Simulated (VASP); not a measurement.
# Pb (P6_3/mmc) in VASP: further runs

Runs on Pb. Level: PBEsol. Tasks: single point, relaxation of cell and atoms.

Program: VASP 6.6.1. These are calculated values, not measurements. Logs are shortened: lines on timing, memory, paths and dates and some standing lists are left out, and cuts for length are marked.

### Step 1. The cell of the first run

Symmetry: P6_3/mmc, No. 194, hexagonal system. Conventional cell: a = 3.515 Å, b = 3.515 Å, c = 5.557 Å, α = 90.00°, β = 90.00°, γ = 120.00°. Pb (site symmetry -6m2) has 12 Pb at 3.44 to 3.52 Å within 4.5 Å.

This isn't the form of Pb at room conditions, which is fcc.

### Step 2. Single point, PBEsol

INCAR reads:

```
SYSTEM = Pb
ALGO     = Normal         ! electronic algorithm
EDIFF    = 1E-6           ! SCF threshold, eV
ENCUT    = 500            ! plane-wave cutoff, eV
GGA      = PS             ! functional
GGA_COMPAT= .FALSE.      
ISIF     = 2              ! what is computed and relaxed
ISMEAR   = 1              ! smearing method
LASPH    = .TRUE.         ! aspherical terms in the spheres
LCHARG   = .TRUE.         ! write CHGCAR
LELF     = .TRUE.         ! ELF
LREAL    = .FALSE.        ! projectors in reciprocal space
LVHAR    = .TRUE.       
LWAVE    = .FALSE.        ! write WAVECAR
NBANDS   = 21             ! bands
NELM     = 120            ! most SCF steps
PREC     = Accurate       ! precision mode
SIGMA    = 0.1            ! smearing width, eV
```

KPOINTS reads:

```
k-points
0
G
  7 7 4
  0 0 0
```

POSCAR reads:

```
Pb
1.0
    3.5150441022      0.0000000000      0.0000000000
   -1.7575220511      3.0441174880      0.0000000000
    0.0000000000      0.0000000000      5.5572511040
Pb
2
Direct
    0.3333333333      0.6666666667      0.2500000000
    0.6666666667      0.3333333333      0.7500000000
```

Potentials or basis: VASP PAW PBE potentials, release 64 (Pb_d).

Command:

```bash
$ cat potpaw_PBE.64/Pb_d/POTCAR > POTCAR
$ mpirun -np 1 vasp_std > vasp.out
```

OUTCAR:

```text
SYSTEM = Pb
   EDIFF = 1E-6
   ENCUT = 500
   GGA = PS
   ISIF = 2
   ISMEAR = 1
   LASPH = .TRUE.
   LREAL = .FALSE.
   NELM = 120
   PREC = Accurate

 ion  position               nearest neighbor table
   1  0.333  0.667  0.250-   2 3.44   2 3.44   2 3.44   2 3.44   2 3.44   2 3.44
   2  0.667  0.333  0.750-   1 3.44   1 3.44   1 3.44   1 3.44   1 3.44   1 3.44

  LATTYP: Found a hexagonal cell.
 ALAT       =     3.5150441022
 C/A-ratio  =     1.5809904349

  Lattice vectors:

 A1 = (   3.5150441022,   0.0000000000,   0.0000000000)
 A2 = (  -1.7575220511,   3.0441174880,   0.0000000000)
 A3 = (   0.0000000000,   0.0000000000,   5.5572511040)

Analysis of symmetry for initial positions (statically):
=====================================================================
 Subroutine PRICEL returns:
 Original cell was already a primitive cell.

 Routine SETGRP: Setting up the symmetry group for a
 hexagonal supercell.

 Subroutine GETGRP returns: Found 24 space group operations
 (whereof 12 operations were pure point group operations)
 out of a pool of 24 trial point group operations.

The static configuration has the point symmetry D_3d.
 The point group associated with its full space group is D_6h.

Analysis of symmetry for dynamics (positions and initial velocities):
=====================================================================
 Subroutine PRICEL returns:
 Original cell was already a primitive cell.

 Routine SETGRP: Setting up the symmetry group for a
 hexagonal supercell.

 Subroutine GETGRP returns: Found 24 space group operations
 (whereof 12 operations were pure point group operations)
 out of a pool of 24 trial point group operations.

The dynamic configuration has the point symmetry D_3d.
 The point group associated with its full space group is D_6h.

 Subroutine INISYM returns: Found 24 space group operations
 (whereof 12 operations are pure point group operations),
 and found     1 'primitive' translations

----------------------------------------------------------------------------------------

                                     Primitive cell

  volume of cell :      59.4637

  direct lattice vectors                    reciprocal lattice vectors
     3.515044102  0.000000000  0.000000000     0.284491452  0.164251216  0.000000000
    -1.757522051  3.044117488  0.000000000     0.000000000  0.328502433  0.000000000
     0.000000000  0.000000000  5.557251104     0.000000000  0.000000000  0.179945081
[... 80 lines left out ...]
   LASPH  =      T    aspherical Exc in radial PAW
   ENCUT  =  500.0 eV  36.75 Ry    6.06 a.u.   6.41  6.41 10.13*2*pi/ulx,y,z
   NELM   =    120;   NELMIN=  2; NELMDL= -5     # of ELM steps
   EDIFF  = 0.1E-05   stopping-criterion for ELM
   LREAL  =      F    real-space projection
   EDIFFG = 0.1E-04   stopping-criterion for IOM
   NSW    =      0    number of steps for IOM
   IBRION =     -1    ionic relax: 0-MD 1-quasi-New 2-CG
   NFREE  =      0    steps in history (QN), initial steepest desc. (CG)
   ISIF   =      2    stress and relaxation
   ISYM   =      2    0-nonsym 1-usesym 2-fastsym
   POTIM  = 0.5000    time-step for ionic-motion
   TEBEG  =    0.0;   TEEND  =   0.0 temperature during run
   PSTRESS=    0.0 pullay stress
   NELECT =      28.0000    total number of electrons
   NUPDOWN=      -1.0000    fix difference up-down
   EMIN   =  10.00;   EMAX   =-10.00  energy-range for DOS
   EFERMI =   0.00;   METHOD = LEGACY
   ISMEAR =     1;   SIGMA  =   0.10  broadening in eV -4-tet -1-fermi 0-gaus
   EFERMI_NEDOS =   21; number of points for ismear=-14 and -15
   IALGO  =     38    algorithm
   IMIX   =      4    mixing-type and parameters
     AMIX     =   0.40;   BMIX     =  1.00
     AMIX_MAG =   1.60;   BMIX_MAG =  1.00
  volume/ion in A,a.u.               =      29.73       200.64
  Fermi-wavevector in a.u.,A,eV,Ry     =   1.273630  2.406813 22.070481  1.622135
  Thomas-Fermi vector in A             =   2.406443
   LORBIT       =      0    0 simple, 1 ext, 2 COOP (PROOUT), +10 PAW based schemes
   GGA     = PS    functional components
   LHFCALC =     F    Hartree Fock is set to
   AEXX    =    0.0000 exact exchange contribution
   IVDW    =     0    specifies the selected vdW correction
   LEPSILON=     F    determine dielectric tensor
   LRPA    =     F    only Hartree local field effects (RPA)
 non-spin polarized calculation
 Methfessel and Paxton  Order N= 1 SIGMA  =   0.10
  energy-cutoff  :      500.00
  volume of cell :       59.46
 maximum number of plane-waves:      1534
 NGX is ok and might be reduce to    28

 number of electron      27.9999998 magnetization

 Free energy of the ion-electron system (eV)
  ---------------------------------------------------
  ext. energy  EPLUGINS =         0.00000000
  ---------------------------------------------------
  free energy    TOTEN  =        -7.97292260 eV

  energy without entropy =       -7.97340727  energy(sigma->0) =       -7.97308416

 E-fermi :   7.4007     XC(G=0): -10.4388

 val. band max:        7.3402548792   @ k =   0.2857   0.0000   0.2500
 cond. band min:       7.6264026079   @ k =   0.4286   0.1429   0.0000
 fundamental gap:      0.2861477288
 Fermi energy:         7.4006794364

 k-point     1 :       0.0000    0.0000    0.0000
  band No.  band energies     occupation
      1      -9.7276      2.00000
      2      -9.6716      2.00000
      3      -9.6674      2.00000
      4      -9.6674      2.00000
      5      -9.6420      2.00000
      6      -9.6420      2.00000
[... 565 lines left out ...]
     20      16.5586      0.00000
     21      17.2976      0.00000

------------------------ aborting loop because EDIFF is reached ----------------------------------------

  FORCE on cell =-STRESS in cart. coord.  units (eV):
  Direction    XX          YY          ZZ          XY          YZ          ZX
  --------------------------------------------------------------------------------------
  -------------------------------------------------------------------------------------
  Total       -0.0513120     -0.0513120      0.0196222     -0.0000000     -0.0000000      0.0000000
  in kB       -1.3825394     -1.3825394      0.5286958     -0.0000000     -0.0000000      0.0000000
  external PRESSURE =      -0.7454610 kB  Pullay stress =       0.0000000 kB

 VOLUME and BASIS-vectors are now :
 -----------------------------------------------------------------------------
  energy-cutoff  :      500.00
  volume of cell :       59.46
      direct lattice vectors                 reciprocal lattice vectors
     3.515044102  0.000000000  0.000000000     0.284491452  0.164251216  0.000000000
    -1.757522051  3.044117488  0.000000000     0.000000000  0.328502433  0.000000000
     0.000000000  0.000000000  5.557251104     0.000000000  0.000000000  0.179945081

 POSITION                                       TOTAL-FORCE (eV/Angst)
 -----------------------------------------------------------------------------------
     -0.00000      2.02941      1.38931         0.000000     -0.000000      0.000000
      1.75752      1.01471      4.16794        -0.000000      0.000000      0.000000
 -----------------------------------------------------------------------------------
    total drift:                               -0.000000      0.000000     -0.000000

  FREE ENERGIE OF THE ION-ELECTRON SYSTEM (eV)
  ---------------------------------------------------
  free  energy   TOTEN  =        -7.9729225989 eV

  energy  without entropy=       -7.9734072717  energy(sigma->0) =       -7.97308416
```

OSZICAR:

```text
N       E                     dE             d eps       ncg     rms          rms(c)
DAV:   1     0.288879972517E+03    0.28888E+03   -0.13877E+04  1008   0.158E+03
DAV:   2     0.129437473286E+02   -0.27594E+03   -0.26991E+03  1013   0.403E+02
DAV:   3    -0.735179539534E+01   -0.20296E+02   -0.20028E+02  1206   0.135E+02
DAV:   4    -0.798064269649E+01   -0.62885E+00   -0.62854E+00  1230   0.270E+01
DAV:   5    -0.801074020138E+01   -0.30098E-01   -0.30097E-01  1356   0.543E+00    0.858E-01
DAV:   6    -0.798098087859E+01    0.29759E-01   -0.51531E-02  1388   0.311E+00    0.405E-01
DAV:   7    -0.797341131107E+01    0.75696E-02   -0.19345E-02  1385   0.184E+00    0.134E-01
DAV:   8    -0.797292629767E+01    0.48501E-03   -0.11411E-03  1365   0.471E-01    0.149E-02
DAV:   9    -0.797292275527E+01    0.35424E-05   -0.60413E-05  1394   0.113E-01    0.701E-03
DAV:  10    -0.797292259894E+01    0.15632E-06   -0.43051E-06  1093   0.282E-02
   1 F= -.79729226E+01 E0= -.79730842E+01  d E =0.484673E-03
```

Run time: 15 s. Hardware: 1 thread of Intel Xeon 8481C, shared host; peak memory 0.18 GiB.

Results:

- Free energy: -7.9729 eV
- Pressure: -0.1 GPa
- Band gap on the k mesh: zero (bands 14 and 15 overlap by 6.30 eV)

Stress tensor (GPa, compression positive):
```
-0.14  0.00  0.00
 0.00 -0.14  0.00
 0.00  0.00  0.05
```

Caveat: the PAW data sets were made with another functional, which shifts forces and pressure a little; spin-orbit coupling is left out, which moves the levels of the heavy elements.

### Step 3. Relaxation of cell and atoms, PBEsol, target pressure 5 GPa, at which the enthalpy is minimised

This run uses another cell than the first one, of 30.32 Å³/atom.

INCAR reads:

```
  ALGO = Normal
  EDIFF = 1E-7
  EDIFFG = -0.03
  ENCUT = 500
  GGA = PS
  GGA_COMPAT = F
  IBRION = 2
  ISIF = 3
  ISMEAR = 1
  LASPH = T
  LCHARG = F
  LREAL = F
  LWAVE = F
  NELM = 120
  NELMIN = 4
  NSW = 50
  PREC = Accurate
  PSTRESS = 50.0
  SIGMA = 0.1
```

KPOINTS reads:

```
k-points
0
Gamma
  7 7 4
```

POSCAR reads:

```
Pb
1.0
    3.5000000000      0.0000000000      0.0000000000
   -1.7500000000      3.0310889132      0.0000000000
    0.0000000000      0.0000000000      5.7155000000
Pb
2
Direct
    0.3333333333      0.6666666667      0.2500000000
    0.6666666667      0.3333333333      0.7500000000
```

Potentials or basis: VASP PAW PBE potentials, release 64 (Pb_d).

Command:

```bash
$ cat potpaw_PBE.64/Pb_d/POTCAR > POTCAR
$ mpirun -np 1 vasp_std > vasp.out
```

OUTCAR:

```text
EDIFF = 1E-7
   EDIFFG = -0.03
   ENCUT = 500
   GGA = PS
   IBRION = 2
   ISIF = 3
   ISMEAR = 1
   LASPH = T
   LREAL = F
   NELM = 120
   NELMIN = 4
   NSW = 50
   PREC = Accurate
   PSTRESS = 50.0

 ion  position               nearest neighbor table
   1  0.333  0.667  0.250-   2 3.50   2 3.50   2 3.50   2 3.50   2 3.50   2 3.50
   2  0.667  0.333  0.750-   1 3.50   1 3.50   1 3.50   1 3.50   1 3.50   1 3.50

  LATTYP: Found a hexagonal cell.
 ALAT       =     3.5000000000
 C/A-ratio  =     1.6330000000

  Lattice vectors:

 A1 = (   3.5000000000,   0.0000000000,   0.0000000000)
 A2 = (  -1.7500000000,   3.0310889132,   0.0000000000)
 A3 = (   0.0000000000,   0.0000000000,   5.7155000000)

[... 180 lines left out ...]

  FORCE on cell =-STRESS in cart. coord.  units (eV):
  Direction    XX          YY          ZZ          XY          YZ          ZX
  --------------------------------------------------------------------------------------
  -------------------------------------------------------------------------------------
  Total       -0.0503970     -0.0503970     -0.9837466      0.0000000      0.0000000      0.0000000
  in kB       -1.3316622     -1.3316622    -25.9939860      0.0000000      0.0000000      0.0000000
  external PRESSURE =     -59.5524368 kB  Pullay stress =      50.0000000 kB
[... 139 lines left out ...]
--------------------------------------- Ionic step        5  -------------------------------------------

 number of electron      27.9999999 magnetization

 Free energy of the ion-electron system (eV)
  ---------------------------------------------------
  ext. energy  EPLUGINS =         0.00000000
  ---------------------------------------------------
  free energy    TOTEN  =        -7.90710164 eV

  energy without entropy =       -7.90749378  energy(sigma->0) =       -7.90723236

 E-fermi :   8.3551     XC(G=0): -10.8488

 val. band max:        8.3001564011   @ k =   0.2857   0.0000   0.2500
 cond. band min:       8.5830117074   @ k =   0.4286   0.1429   0.0000
 fundamental gap:      0.2828553062
 Fermi energy:         8.3550810522

 k-point     1 :       0.0000    0.0000    0.0000
  band No.  band energies     occupation
      1      -8.8451      2.00000
      2      -8.7559      2.00000
      3      -8.7482      2.00000
      4      -8.7482      2.00000
      5      -8.7146      2.00000
      6      -8.7146      2.00000
[... 526 lines left out ...]
  energy  without entropy=       -7.9074937843  energy(sigma->0) =       -7.90723236

  enthalpy is  TOTEN    =        -6.1998000274 eV   P V=        1.7073016176

 reached required accuracy - stopping structural energy minimisation
```

OSZICAR:

```text
N       E                     dE             d eps       ncg     rms          rms(c)
DAV:   1     0.279971187797E+03    0.27997E+03   -0.14351E+04   864   0.186E+03
DAV:   2     0.109231418416E+02   -0.26905E+03   -0.26593E+03   864   0.433E+02
DAV:   3    -0.744084480867E+01   -0.18364E+02   -0.18169E+02  1072   0.143E+02
DAV:   4    -0.797484416492E+01   -0.53400E+00   -0.53139E+00  1034   0.292E+01
[... 46 lines left out ...]
DAV:   3    -0.790705564166E+01    0.16528E-02   -0.31227E-03  1148   0.897E-01    0.170E-02
DAV:   4    -0.790710227492E+01   -0.46633E-04   -0.53820E-04   920   0.288E-01    0.863E-03
DAV:   5    -0.790710199164E+01    0.28328E-06   -0.16702E-05  1238   0.569E-02    0.404E-03
DAV:   6    -0.790710158154E+01    0.41010E-06   -0.57931E-07  1074   0.184E-02    0.718E-04
DAV:   7    -0.790710164496E+01   -0.63419E-07   -0.15244E-07   496   0.529E-03
   5 F= -.61998000E+01 E0= -.61999307E+01  d E =-.260494E-02
```

CONTCAR:

```text
Pb
   1.00000000000000
     3.4179215657809534    0.0000000000000000   -0.0000000000000000
    -1.7089607828904767    2.9600069040590355    0.0000000000000000
     0.0000000000000000    0.0000000000000000    5.4074935922955376
  Pb
     2
Direct
     0.3333333332999970    0.6666666667000030    0.2500000000000000
     0.6666666667000030    0.3333333332999970    0.7500000000000000

  0.00000000E+00  0.00000000E+00  0.00000000E+00
  0.00000000E+00  0.00000000E+00  0.00000000E+00
```

It took 59 s on 1 thread of Intel Xeon 8481C, shared host; peak memory 0.19 GiB.

Results:

| Item | Value |
| --- | --- |
| Free energy | -7.9071 eV |
| Relaxed volume | 27.35 Å³/atom |
| Relaxed cell | a = 3.418 Å, b = 3.418 Å, c = 5.407 Å, α = 90.00°, β = 90.00°, γ = 120.00° |
| Space group after relaxing (to 0.1 Å) | P6_3/mmc (No. 194) |
| Energy change on relaxing (the run minimises the enthalpy) | +26.5 meV/atom |
| Ionic steps | 5 |
| Pressure after relaxing | 5.0 GPa |
| Band gap on the k mesh | zero (bands 14 and 15 overlap by 6.85 eV) |

The path:
| step | energy change (eV) | largest force (eV/Å) | pressure (GPa) | volume (Å³) |
| --- | --- | --- | --- | --- |
| 1 | 0.0000 | 0.0000 | -0.96 | 60.63 |
| 2 | 0.2158 | 0.0000 | 10.45 | 51.26 |
| 3 | 0.0591 | 0.0000 | 5.12 | 54.60 |
| 4 | 0.0543 | 0.0000 | 5.00 | 54.67 |
| 5 | 0.0531 | 0.0000 | 4.96 | 54.71 |

Final structure:
```yaml
crystal:
  lattice:
    - [3.41792, 0.00000, 0.00000]
    - [-1.70896, 2.96001, 0.00000]
    - [0.00000, 0.00000, 5.40749]
  atoms:
    - { symbol: Pb, position: [0.33333, 0.66667, 0.25000] }
    - { symbol: Pb, position: [0.66667, 0.33333, 0.75000] }
```

Caveat: the cell is relaxed towards a set pressure, so the run minimises the enthalpy, not the energy; the PAW data sets were made with another functional, which shifts forces and pressure a little; spin-orbit coupling is left out, which moves the levels of the heavy elements.

The gap in the log of VASP goes by the Fermi energy; the results here count the filled bands.